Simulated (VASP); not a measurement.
A run of VASP 6.6.1:

The input INCAR:

```
PREC = Accurate ; ENCUT = 690
EDIFF = 1E-6 ; ISMEAR = -1
SIGMA = 0.05 ; LREAL = F
LASPH = T ; NELM = 200
ALGO = Normal ; ISIF = 2
LWAVE = F ; LCHARG = T
ISPIN = 2 ; MAGMOM = 1 1 0 0
LORBIT = 11 ; LMAXMIX = 4
GGA = PE ; LELF = T
LVHAR = T ; NBANDS = 34
GGA_COMPAT = F
```

File KPOINTS:

```
regular mesh
0
Gamma
  9 8 6
```

The input POSCAR:

```
SiNi
1.0
    2.9975683091      0.0000000000      0.0000000000
    0.0000000000      3.3190445389      0.0000000000
    0.0000000000      0.0000000000      4.7061561468
Ni Si
2 2
Direct
    0.5000000000      0.5000000000      0.3421944276
    0.0000000000      0.0000000000      0.6578055724
    0.5000000000      0.5000000000      0.8426252627
    0.0000000000      0.0000000000      0.1573747373
```

Potentials or basis: VASP PAW PBE potentials, release 64 (Ni_sv_GW, Si).

Command:

```console
$ cat potpaw_PBE.64/Ni_sv_GW/POTCAR potpaw_PBE.64/Si/POTCAR > POTCAR
$ mpirun -np 1 vasp_std > vasp.out
```

Hardware: 1 thread of Intel(R) Xeon(R) 6975P-C (Granite Rapids), on a shared host.

Estimate the wall time of this run.

Wall time 5 min on 1 thread of Intel(R) Xeon(R) 6975P-C (Granite Rapids), with other jobs on the host, peak memory 0.46 GiB. Counts: scf iterations 15, k points 100.
